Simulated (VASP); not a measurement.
A run of VASP 6.6.1 is set up as follows.

INCAR

```
PREC = Accurate ; ENCUT = 520
EDIFF = 1E-7 ; ISMEAR = 0
SIGMA = 0.05 ; LREAL = Auto
LASPH = T ; NELM = 80
ALGO = Normal ; ISIF = 2
LWAVE = F ; LCHARG = T
GGA = PS ; LELF = T
LVHAR = T ; NELECT = 128.0
NBANDS = 80
```

The input KPOINTS:

```
Automatic mesh
0
Gamma
  4 4 4
```

File POSCAR:

```
Li4Nb4O11
1.0
    5.1825903872      0.0000000000      0.0000000000
    0.0000000000      2.9921699552     -4.5492247954
    0.0000000000      5.9843399104      4.5492247953
Li Nb O
4 4 11
Direct
    0.0000000000      0.5000000000      0.2500000000
    0.5000000000      0.0000000000      0.7500000000
    0.0000000000      0.5000000000      0.7500000000
    0.5000000000      0.0000000000      0.2500000000
    0.0000000000      0.0000000000      0.0000000000
    0.5000000000      0.5000000000      0.5000000000
    0.0000000000      0.0000000000      0.5000000000
    0.5000000000      0.5000000000      0.0000000000
    0.8795714442      0.0000000000      0.2500000000
    0.3795714442      0.5000000000      0.7500000000
    0.8102142779      0.6897857221      0.9397857221
    0.8102142779      0.3102142779      0.5602142779
    0.3102142779      0.8102142779      0.0602142779
    0.1204285558      0.0000000000      0.7500000000
    0.6204285558      0.5000000000      0.2500000000
    0.6897857221      0.8102142779      0.5602142779
    0.1897857221      0.3102142779      0.0602142779
    0.1020111689      0.6706335187      0.4397857221
    0.6897857221      0.1897857221      0.9397857221
```

Potentials or basis: VASP PAW PBE potentials, release 64 (Li_sv, Nb_sv, O).

Run with:

```sh
$ cat potpaw_PBE.64/Li_sv/POTCAR potpaw_PBE.64/Nb_sv/POTCAR potpaw_PBE.64/O/POTCAR > POTCAR
$ mpirun -np 1 vasp_std > vasp.out
```

**Question.** Estimate the largest force.

**Answer.** 4.972 eV/Å.

Forces on the atoms (eV/Å):
```
Li  -0.595 -1.334 -0.615
Li   0.171  0.636  0.590
Li  -0.093  0.440  0.149
Li   0.562 -1.238 -0.393
Nb  -0.229 -0.047  0.107
Nb   2.780  3.268 -2.514
Nb  -2.722 -1.166  2.945
Nb   0.203 -0.215 -0.169
O    0.622  1.678  0.272
O    0.017 -2.436 -1.254
O   -0.202  0.078 -0.041
O   -1.811 -0.462 -0.582
O    0.066  0.108  0.137
O    0.319 -1.630 -1.707
O   -1.180  1.753  1.959
O   -1.954 -0.572  0.344
O    0.201  0.169  0.224
O    3.857  0.800  0.681
O   -0.014  0.171 -0.132
```

Caveat: the cell carries a net charge on a neutralising background, which shifts energy and pressure; the cell differs from its parent crystal (atoms taken out, atom 18 moved 0.000 of the way to it and -0.467 Å across, host rigid); the PAW data sets were made with another functional, which shifts forces and pressure a little.

Run time: the PBEsol single point behind this (19 atoms in its input) took 25 min of wall time on one MPI rank of Intel Xeon Platinum 8259CL (Skylake/Cascade Lake). The machine was shared with other jobs, which can slow a run.
